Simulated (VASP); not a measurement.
AlN: single point with PBE+D3(BJ)

The system is AlN, a slab with vacuum.

```
Al N
1.0
     3.12108    0.00000    0.00000
    -1.56054    2.70294    0.00000
     0.00000    0.00000   17.50000
Al N
2 2
Direct
  0.33333 0.66667 0.25714
  0.22222 0.77778 0.52571
  0.66667 0.33333 0.25714
  0.88889 0.11111 0.52571
```

This cell differs from its parent crystal: layers slid over each other.

```
Program                : VASP 6.6.1
Task                   : single point
Functional             : PBE
Dispersion             : D3(BJ)
Potentials or basis    : VASP PAW PBE potentials, release 64 (Al, N)
Cutoff                 : 520 eV
k mesh                 : 9 × 9 × 1
Occupations            : gaussian, width 0.05 eV
Spin                   : no spin polarisation
Dipole correction      : yes
Further INCAR settings : ALGO = Normal; EDIFF = 1e-06; NBANDS = 16; NELMDL = -8
```

```
Largest force              : 0.054 eV/Å
Band gap on the k mesh     : 2.54 eV (least direct gap 3.27 eV)
Dispersion energy per atom : -0.111 eV
```

Forces in eV/Å, atoms in the order of the input:
```
Al   0.003 -0.002  0.054
Al  -0.003  0.002 -0.054
N   -0.002  0.001  0.005
N    0.002 -0.001 -0.005
```

Levels at points of the mesh, in eV from the valence-band top:
| k point | band 6 | band 7 | band 8 | band 9 | band 10 | band 11 |
| --- | --- | --- | --- | --- | --- | --- |
| (0.00, 0.00, 0.00) | -0.73 | -0.73 | -0.73 | 2.54 | 3.51 | 4.90 |

It took 76 s on 1 thread of Intel Xeon 8481C, with other jobs on the host, peak memory 0.29 GiB.

Caveat: the cell differs from its parent crystal (layers slid over each other).
